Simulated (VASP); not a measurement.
A run of VASP 6.6.1 is set up as follows.

INCAR

```
PREC = Accurate
ENCUT = 600
EDIFF = 1E-6
ISMEAR = 0
SIGMA = 0.05
LREAL = F
LASPH = T
NELM = 200
ALGO = Normal
ISIF = 2
LWAVE = F
LCHARG = F
ISPIN = 2
MAGMOM = 0.19 -0.02 -0.02
LORBIT = 11
LMAXMIX = 4
LDAU = T
LDAUTYPE = 2
LDAUL = 2 -1
LDAUU = 3 0
LDAUJ = 0 0
LDAUPRINT = 1
GGA = CA
NBANDS = 21
GGA_COMPAT = F
```

File KPOINTS:

```
Automatic mesh
0
Gamma
  5 5 5
```

POSCAR

```
Te2Os
1.0
    0.0000000000      3.3554655800      3.3554655800
    3.3554655800      0.0000000000      3.3554655800
    3.3554655800      3.3554655800      0.0000000000
Os Te
1 2
Direct
    0.0000000000      0.0000000000      0.0000000000
    0.2500000000      0.2500000000      0.2500000000
    0.7500000000      0.7500000000      0.7500000000
```

Potentials or basis: VASP PAW LDA potentials, release 64 (Os, Te).

Run with:

```sh
$ cat potpaw_LDA.64/Os/POTCAR potpaw_LDA.64/Te/POTCAR > POTCAR
$ mpirun -np 1 vasp_std > vasp.out
```

Q: What does it give for the site moments?

A: Os +0.23; Te -0.02 μB.

Q: What does it give for the pressure?

A: -13.0 GPa.

Q: Predict the net moment.

A: 0.13 μB per cell.

Eigenvalues of the final occupation matrices:
```csv
site,spin,trace,eigenvalues
site 1 d,1,3.41,0.56 0.56 0.56 0.86 0.86
site 1 d,2,3.18,0.49 0.49 0.49 0.86 0.86
```

Caveat: the cell stands under tension; a moment this small can come from the mesh or the smearing; spin-orbit coupling is left out, which moves the levels of the heavy elements; the U is typed as a test and isn't derived for this compound.

The LDA+U single point behind this (3 atoms in its input) took 65 s (wall time) on one MPI rank of Intel Xeon (Emerald Rapids). The host was shared, so the time is rough.
